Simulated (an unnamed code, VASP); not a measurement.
ZrS in VASP and in the unnamed code

INCAR

```
SYSTEM = ZrS
  PREC = Accurate
  ENCUT = 500
  EDIFF = 1E-7
  ISMEAR = -1
  SIGMA = 0.1
  LREAL = .FALSE.
  LASPH = .TRUE.
  NELM = 120
  ALGO = Normal
  ISIF = 3
  LWAVE = .FALSE.
  LCHARG = .FALSE.
  GGA = PS
  IBRION = 2
  NSW = 80
  EDIFFG = -0.005
  GGA_COMPAT = .FALSE.
  NELMIN = 4
```

The input KPOINTS:

```
Automatic mesh
0
G
  13 13 13
  0 0 0
```

Contents of POSCAR:

```
ZrS
1.0
    0.0000000000      2.6250000000      2.6250000000
    2.6250000000      0.0000000000      2.6250000000
    2.6250000000      2.6250000000      0.0000000000
Zr S
1 1
Direct
    0.0000000000      0.0000000000      0.0000000000
    0.5000000000      0.5000000000      0.5000000000
```

Input for the unnamed code:

```yaml
crystal:
  lattice:
    - [0.0, 2.625, 2.625]
    - [2.625, 0.0, 2.625]
    - [2.625, 2.625, 0.0]
  atoms:
    - { symbol: Zr, position: [0.0, 0.0, 0.0] }
    - { symbol: S, position: [0.5, 0.5, 0.5] }
kpoints:
  mp_grid:
    grid: [13, 13, 13]
hamiltonian:
  xc: pbesol
  dispersion: none
scf:
  occupations:
    method: fermi_dirac
    width: 0.1
relax:
  f_tol: 0.005
  cell: {}
```

Alike in both runs: task relaxation of cell and atoms; functional PBEsol; k mesh 13 × 13 × 13; occupations fermi-dirac, width 0.1 eV; no spin polarisation.

|  | VASP | unnamed code |
| --- | --- | --- |
| version | VASP 6.6.1 | unnamed code |
| potentials or method | VASP PAW PBE potentials, release 64 (Zr_sv, S), cutoff 500 eV | plane waves, PAW |
| valence electrons in the cell | 18 | 18 |

```csv
,VASP,unnamed code,unnamed code less VASP
relaxed volume (Å³/atom),17.27,17.24,-0.025
relaxed length of the cell vector where the two differ most in proportion (Å),3.655,3.653,-0.0018
```

VASP's potentials were made for PBE, not for PBEsol.

Noted on VASP's run: the highest band is partly filled, so the run has too few bands.
